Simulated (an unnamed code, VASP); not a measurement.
Zn2S: VASP beside the unnamed code

INCAR

```
SYSTEM = Zn2S
ALGO = Normal
EDIFF = 1E-7
EDIFFG = -0.08
ENCUT = 500
GGA = PE
GGA_COMPAT = .FALSE.
IBRION = 2
ISIF = 3
ISMEAR = 0
LASPH = .TRUE.
LCHARG = .FALSE.
LREAL = .FALSE.
LWAVE = .FALSE.
NELM = 120
NELMIN = 4
NSW = 36
PREC = Accurate
SIGMA = 0.2
```

KPOINTS

```
k-points
0
G
  5 5 5
  0 0 0
```

POSCAR

```
Zn2S
1.0
    2.4039685400      1.3879318800      3.0954083300
   -2.4039685400      1.3879318800      3.0954083300
    0.0000000000     -2.7758637700      3.0954083300
Zn S
2 1
Direct
    0.1323488600      0.1323488600      0.1323488600
    0.8676511400      0.8676511400      0.8676511400
    0.5000000000      0.5000000000      0.5000000000
```

Input for the unnamed code:

```yaml
crystal:
  lattice:
    - [2.40396854, 1.38793188, 3.09540833]
    - [-2.40396854, 1.38793188, 3.09540833]
    - [0.0, -2.77586377, 3.09540833]
  atoms:
    - { symbol: Zn, position: [0.13234886, 0.13234886, 0.13234886] }
    - { symbol: Zn, position: [0.86765114, 0.86765114, 0.86765114] }
    - { symbol: S, position: [0.5, 0.5, 0.5] }
basis:
  ecutwfc: 420
kpoints:
  mp_grid: { grid: [5, 5, 5] }
hamiltonian:
  xc: pbe
scf:
  occupations: { method: gaussian, width: 0.2 }
  lower_state_search: "off"
output:
  forces: true
  stress: true
  eigenvalues: true
relax:
  adjacent_minimum: "off"
  f_tol: 0.08
  max_steps: 16
  cell: { stress_tol: 0.8 }
```

Alike in both runs: task relaxation of cell and atoms; functional PBE; k mesh 5 × 5 × 5; occupations gaussian, width 0.2 eV; no spin polarisation.

|  | VASP | unnamed code |
| --- | --- | --- |
| version | VASP 6.6.1 | unnamed code |
| potentials or method | VASP PAW PBE potentials, release 64 (Zn, S) | scalar-relativistic, plane waves, PAW |
| plane-wave cutoff (eV) | 500 | 420 |
| valence electrons in the cell | 30 | 30 |

VASP gave:

```
gap on the k mesh at the Fermi level, each at its own relaxed structure (eV)  : none
relaxed volume (Å³/atom)                                                      : 17.69
relaxed length of the cell vector where the two differ most in proportion (Å) : 3.782
```

Which values does the unnamed code return?

gap on the k mesh at the Fermi level, each at its own relaxed structure (eV): none; relaxed volume (Å³/atom): 17.72; relaxed length of the cell vector where the two differ most in proportion (Å): 3.784.

A gap of «none» marks a metal or a gap that the smearing closes.

How long it took:

|  | VASP | unnamed code |
| --- | --- | --- |
| wall time | not given | 20 s |
| run on | 1 core | 1 thread |
| processor | Intel Xeon 8259CL | Arm Neoverse V2 |
| launch command | `mpirun -np 1 vasp_std > vasp.out` | `dft run input.yaml --threads 1 --pin off --max-ram 2560MiB --backend cpu --events-out ev --progress --plain --runs-dir out` |

Each run was timed once on a shared host, so it is rough. The unnamed code's time covers its whole relaxation, of 10 steps. The unnamed code was a development build.
